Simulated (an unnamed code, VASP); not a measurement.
This is a calculation of P for the unnamed code.

Contents of input.yaml:

```yaml
crystal:
  lattice:
    - [1.6800600174, -5.5722225395, 0.0]
    - [1.6800600174, 5.5722225395, 0.0]
    - [0.0, 0.0, 4.632749108]
  atoms:
    - { symbol: P, position: [0.90414313, 0.09585687, 0.58881517] }
    - { symbol: P, position: [0.09585687, 0.90414313, 0.41118483] }
    - { symbol: P, position: [0.59585687, 0.40414313, 0.08881517] }
    - { symbol: P, position: [0.40414313, 0.59585687, 0.91118483] }
hamiltonian:
  xc: pbe
  pseudopotentials: { kind: paw }
kpoints:
  mp_grid: { grid: [8, 8, 6] }
scf:
  occupations: { method: fermi_dirac, width: 0.05 }
output:
  forces: true
  stress: true
  eigenvalues: true
```

Potentials or basis: unnamed-code PAW.

Launch:

```sh
$ dft run input.yaml --threads 2 --pin off --max-ram 5632MiB --backend cpu --events-out ev --progress --plain --runs-dir out
```

**Question.** Translate it to VASP 6.6.1. Potentials there: VASP PAW PBE potentials, release 64 (P).

**Answer.** As run (the cutoff follows the program's own potentials):

INCAR

```
PREC     = Accurate       # precision mode
ENCUT    = 520            # plane-wave cutoff, eV
EDIFF    = 1E-6           # SCF threshold, eV
ISMEAR   = -1             # smearing method
SIGMA    = 0.05           # smearing width, eV
LREAL    = F              # projectors in reciprocal space
LASPH    = T              # aspherical terms in the spheres
NELM     = 80             # most SCF steps
ALGO     = Normal         # electronic algorithm
ISIF     = 2              # what is computed and relaxed
LWAVE    = F              # write WAVECAR
LCHARG   = F              # write CHGCAR
GGA      = PE             # functional
NBANDS   = 18             # bands
```

KPOINTS

```
regular mesh
0
Gamma
  8 8 6
```

The input POSCAR:

```
P
1.0
    1.6800600174     -5.5722225395      0.0000000000
    1.6800600174      5.5722225395      0.0000000000
    0.0000000000      0.0000000000      4.6327491080
P
4
Direct
    0.9041431300      0.0958568700      0.5888151700
    0.0958568700      0.9041431300      0.4111848300
    0.5958568700      0.4041431300      0.0888151700
    0.4041431300      0.5958568700      0.9111848300
```

Potentials or basis: VASP PAW PBE potentials, release 64 (P).

Command:

```bash
$ cat potpaw_PBE.64/P/POTCAR > POTCAR
$ mpirun -np 1 vasp_std > vasp.out
```

Both were run:

|  | VASP | unnamed code | unnamed code less VASP |
| --- | --- | --- | --- |
| gap on the k mesh at the Fermi level (eV) | 0.23 | 0.21 | -0.018 |
| least direct gap on the mesh (eV) | 0.23 | 0.21 | -0.018 |
| pressure (GPa) | -2.3 | -2.0 | +0.29 |
| traceless stress, the component that is largest in VASP (GPa) | -1.12 | -1.12 | -0.001 |
| rms of the force components (eV/Å) | 0.132 | 0.109 | -0.0223 |

Atom by atom the forces differ by 0.027 eV/Å (rms over components).

Run times:

- unnamed code: 3.6 s of wall time on 2 threads of an Arm Neoverse V1, started by `dft run input.yaml --threads 2 --pin off --max-ram 5632MiB --backend cpu --events-out ev --progress --plain --runs-dir out`.

Each run was timed once on a shared host, so it is rough. A run may also have computed things that aren't shown. The unnamed code was a development build.
